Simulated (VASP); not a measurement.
# InSb3 (I4/mmm) in VASP: single point with r2SCAN

Aim: the single point of InSb3 with r2SCAN.

Everything below comes from runs of VASP 6.6.1. Logs are shortened: lines on timing, memory, paths and dates and some standing lists are left out, and cuts for length are marked.

### 1 The cell of the first run

It takes space group I4/mmm (No. 139, tetragonal). The conventional cell has a = 5.366 Å, b = 5.366 Å, c = 7.361 Å, α = 90.00°, β = 90.00°, γ = 90.00°. Within 4.3 Å of In (site symmetry 4/mmm) lie 14 Sb at 3.25 to 3.79 Å. Sb (site symmetry -4m2) has 4 In at 3.25 Å and 10 Sb at 3.25 to 3.79 Å within 4.3 Å. Within 4.3 Å of Sb (site symmetry 4/mmm) lie 8 Sb at 3.25 Å and 6 In at 3.68 to 3.79 Å.

### 2 Single point, r2SCAN

The input, POSCAR:

```
InSb3
1.0
    0.0000000000      3.7945550000      3.6807183500
    3.7945550000      0.0000000000      3.6807183500
    3.7945550000      3.7945550000      0.0000000000
In Sb
1 3
Direct
    0.0000000000      0.0000000000      0.0000000000
    0.2500000000      0.2500000000      0.2500000000
    0.7500000000      0.7500000000      0.7500000000
    0.5000000000      0.5000000000      0.5000000000
```

The input, INCAR.step1:

```
SYSTEM = InSb3
PREC = Accurate
ENCUT = 550
ISMEAR = -1
SIGMA = 0.01
LREAL = .FALSE.
LASPH = .TRUE.
NELM = 120
NBANDS = 22
GGA = PE
ALGO = Normal
EDIFF = 1E-5
LWAVE = .TRUE.
LCHARG = .FALSE.
GGA_COMPAT = .FALSE.
```

The input, INCAR.step2:

```
SYSTEM = InSb3
PREC = Accurate
ENCUT = 550
EDIFF = 1E-6
ISMEAR = -1
SIGMA = 0.01
LREAL = .FALSE.
LASPH = .TRUE.
NELM = 120
ALGO = Normal
ISIF = 2
LWAVE = .FALSE.
LCHARG = .FALSE.
METAGGA = R2SCAN
LMIXTAU = .TRUE.
NBANDS = 22
ISTART = 1
GGA_COMPAT = .FALSE.
```

The input, KPOINTS:

```
Automatic mesh
0
G
  4 4 4
  0 0 0
```

Potentials or basis: VASP PAW PBE potentials, release 64 (In_d, Sb).

Launch:

```sh
$ cat potpaw_PBE.64/In_d/POTCAR potpaw_PBE.64/Sb/POTCAR > POTCAR
$ cp INCAR.step1 INCAR
$ mpirun -np 1 vasp_std > vasp.out
$ cp INCAR.step2 INCAR
$ mpirun -np 1 vasp_std > vasp.out
```

OUTCAR:

```text
SYSTEM = InSb3
   PREC = Accurate
   ENCUT = 550
   EDIFF = 1E-6
   ISMEAR = -1
   LREAL = .FALSE.
   LASPH = .TRUE.
   NELM = 120
   ISIF = 2
   METAGGA = R2SCAN
   ISTART = 1

 ion  position               nearest neighbor table
   1  0.000  0.000  0.000-   3 3.25   3 3.25   3 3.25   2 3.25   3 3.25   2 3.25   2 3.25   2 3.25
                             4 3.68   4 3.68   4 3.79   4 3.79   4 3.79   4 3.79
   2  0.250  0.250  0.250-   1 3.25   1 3.25   1 3.25   1 3.25   4 3.25   4 3.25   4 3.25   4 3.25
                             3 3.68   3 3.68
   3  0.750  0.750  0.750-   4 3.25   4 3.25   4 3.25   1 3.25   4 3.25   1 3.25   1 3.25   1 3.25
                             2 3.68   2 3.68
   4  0.500  0.500  0.500-   2 3.25   2 3.25   2 3.25   2 3.25   3 3.25   3 3.25   3 3.25   3 3.25
                             1 3.68   1 3.68   1 3.79   1 3.79   1 3.79   1 3.79

  LATTYP: Found a body centered tetragonal cell.
 ALAT       =     5.3663111442
 C/A-ratio  =     1.3717871555

  Lattice vectors:

 A1 = (   0.0000000000,  -3.7945550000,  -3.6807183500)
 A2 = (   0.0000000000,   3.7945550000,  -3.6807183500)
 A3 = (   3.7945550000,   0.0000000000,   3.6807183500)

Analysis of symmetry for initial positions (statically):
=====================================================================
 Subroutine PRICEL returns:
 Original cell was already a primitive cell.

 Routine SETGRP: Setting up the symmetry group for a
 body centered tetragonal supercell.

 Subroutine GETGRP returns: Found 16 space group operations
 (whereof 16 operations were pure point group operations)
 out of a pool of 16 trial point group operations.

The static configuration has the point symmetry D_4h.

Analysis of symmetry for dynamics (positions and initial velocities):
=====================================================================
 Subroutine PRICEL returns:
 Original cell was already a primitive cell.

 Routine SETGRP: Setting up the symmetry group for a
 body centered tetragonal supercell.

 Subroutine GETGRP returns: Found 16 space group operations
 (whereof 16 operations were pure point group operations)
 out of a pool of 16 trial point group operations.

The dynamic configuration has the point symmetry D_4h.

 Subroutine INISYM returns: Found 16 space group operations
 (whereof 16 operations are pure point group operations),
 and found     1 'primitive' translations

----------------------------------------------------------------------------------------

[... 84 lines left out ...]
   EDIFF  = 0.1E-05   stopping-criterion for ELM
   LREAL  =      F    real-space projection
   EDIFFG = 0.1E-04   stopping-criterion for IOM
   NSW    =      0    number of steps for IOM
   IBRION =     -1    ionic relax: 0-MD 1-quasi-New 2-CG
   NFREE  =      0    steps in history (QN), initial steepest desc. (CG)
   ISIF   =      2    stress and relaxation
   ISYM   =      2    0-nonsym 1-usesym 2-fastsym
   POTIM  = 0.5000    time-step for ionic-motion
   TEBEG  =    0.0;   TEEND  =   0.0 temperature during run
   PSTRESS=    0.0 pullay stress
   NELECT =      28.0000    total number of electrons
   NUPDOWN=      -1.0000    fix difference up-down
   EMIN   =  10.00;   EMAX   =-10.00  energy-range for DOS
   EFERMI =   0.00;   METHOD = LEGACY
   ISMEAR =    -1;   SIGMA  =   0.01  broadening in eV -4-tet -1-fermi 0-gaus
   EFERMI_NEDOS =   21; number of points for ismear=-14 and -15
   IALGO  =     38    algorithm
   IMIX   =      4    mixing-type and parameters
     AMIX     =   0.40;   BMIX     =  1.00
     AMIX_MAG =   1.60;   BMIX_MAG =  1.00
  volume/ion in A,a.u.               =      26.50       178.82
  Fermi-wavevector in a.u.,A,eV,Ry     =   1.050427  1.985020 15.012640  1.103398
  Thomas-Fermi vector in A             =   2.185430
   LORBIT       =      0    0 simple, 1 ext, 2 COOP (PROOUT), +10 PAW based schemes
   METAGGA = R2SCAN    functional components
   LHFCALC =     F    Hartree Fock is set to
   AEXX    =    0.0000 exact exchange contribution
   IVDW    =     0    specifies the selected vdW correction
   LEPSILON=     F    determine dielectric tensor
   LRPA    =     F    only Hartree local field effects (RPA)
 non-spin polarized calculation
  energy-cutoff  :      550.00
  volume of cell :      105.99
 maximum number of plane-waves:      3120
   NGX = 21   NGY = 21   NGZ = 21

 number of electron      28.0000000 magnetization

 Free energy of the ion-electron system (eV)
  ---------------------------------------------------
  ext. energy  EPLUGINS =         0.00000000
  ---------------------------------------------------
  free energy    TOTEN  =       -98.50158120 eV

  energy without entropy =      -98.49907675  energy(sigma->0) =      -98.50032897

 E-fermi :   8.2189     XC(G=0): -10.8908

 val. band max:        8.2042881039   @ k =   0.5000   0.0000   0.2500
 cond. band min:       8.2687663941   @ k =   0.5000   0.0000   0.0000
 fundamental gap:      0.0644782901
 Fermi energy:         8.2188978753

 k-point     1 :       0.0000    0.0000    0.0000
  band No.  band energies     occupation
      1      -6.9225      2.00000
      2      -6.9177      2.00000
      3      -6.9177      2.00000
      4      -6.8815      2.00000
      5      -6.8773      2.00000
      6      -4.7650      2.00000
[... 314 lines left out ...]
     21      12.6764      0.00000
     22      17.0357      0.00000

------------------------ aborting loop because EDIFF is reached ----------------------------------------

  FORCE on cell =-STRESS in cart. coord.  units (eV):
  Direction    XX          YY          ZZ          XY          YZ          ZX
  --------------------------------------------------------------------------------------
  -------------------------------------------------------------------------------------
  Total        0.2093325      0.2093325     -1.9033541      0.0000000      0.0000000      0.0000000
  in kB        3.1641935      3.1641935    -28.7703999      0.0000000      0.0000000      0.0000000
  external PRESSURE =      -7.4806710 kB  Pullay stress =       0.0000000 kB

 VOLUME and BASIS-vectors are now :
 -----------------------------------------------------------------------------
  energy-cutoff  :      550.00
  volume of cell :      105.99
      direct lattice vectors                 reciprocal lattice vectors
     0.000000000  3.794555000  3.680718350    -0.131767757  0.131767757  0.135843048
     3.794555000  0.000000000  3.680718350     0.131767757 -0.131767757  0.135843048
     3.794555000  3.794555000  0.000000000     0.131767757  0.131767757 -0.135843048

 POSITION                                       TOTAL-FORCE (eV/Angst)
 -----------------------------------------------------------------------------------
      0.00000      0.00000      0.00000         0.000000      0.000000     -0.000000
      1.89728      1.89728      1.84036        -0.000000     -0.000000      0.000000
      5.69183      5.69183      5.52108         0.000000      0.000000     -0.000000
      3.79455      3.79455      3.68072         0.000000      0.000000      0.000000
 -----------------------------------------------------------------------------------
    total drift:                               -0.000000      0.000000      0.000000

  FREE ENERGIE OF THE ION-ELECTRON SYSTEM (eV)
  ---------------------------------------------------
  free  energy   TOTEN  =       -98.5015811961 eV

  energy  without entropy=      -98.4990767486  energy(sigma->0) =      -98.50032897
```

OSZICAR.step1:

```text
N       E                     dE             d eps       ncg     rms          rms(c)
DAV:   1     0.194583071405E+03    0.19458E+03   -0.11128E+04   572   0.122E+03
DAV:   2     0.299048313961E+01   -0.19159E+03   -0.18444E+03   632   0.307E+02
DAV:   3    -0.135341318526E+02   -0.16525E+02   -0.15885E+02   726   0.901E+01
DAV:   4    -0.141374892949E+02   -0.60336E+00   -0.60060E+00   656   0.170E+01
DAV:   5    -0.141616023009E+02   -0.24113E-01   -0.24111E-01   846   0.379E+00    0.390E+00
DAV:   6    -0.141134487052E+02    0.48154E-01   -0.89591E-02   750   0.347E+00    0.213E+00
DAV:   7    -0.141057694731E+02    0.76792E-02   -0.42170E-02   786   0.175E+00    0.347E-01
DAV:   8    -0.141053725922E+02    0.39688E-03   -0.10113E-02   706   0.921E-01    0.182E-01
DAV:   9    -0.141045509743E+02    0.82162E-03   -0.17171E-03   692   0.370E-01    0.722E-02
DAV:  10    -0.141045464095E+02    0.45648E-05   -0.49096E-04   650   0.112E-01    0.347E-02
DAV:  11    -0.141045497621E+02   -0.33526E-05   -0.49337E-05   644   0.362E-02
   1 F= -.14104550E+02 E0= -.14102786E+02  d E =-.352832E-02
```

Wall time 2.2 min (1 thread of Intel Xeon 8481C, shared host); peak memory 0.28 GiB.

Results:

```yaml
Free_energy: -98.5016 eV
Pressure: -0.7 GPa
Band_gap_on_the_k_mesh: zero (bands 14 and 15 overlap by 3.31 eV)
```

Caveat: the k points lie up to 0.36 Å⁻¹ apart, too coarse for converged energies and pressures of a metal; the PAW data sets were made with another functional, which shifts forces and pressure a little; spin-orbit coupling is left out, which moves the levels of the heavy elements.

The gap in the log of VASP goes by the Fermi energy; the results here count the filled bands.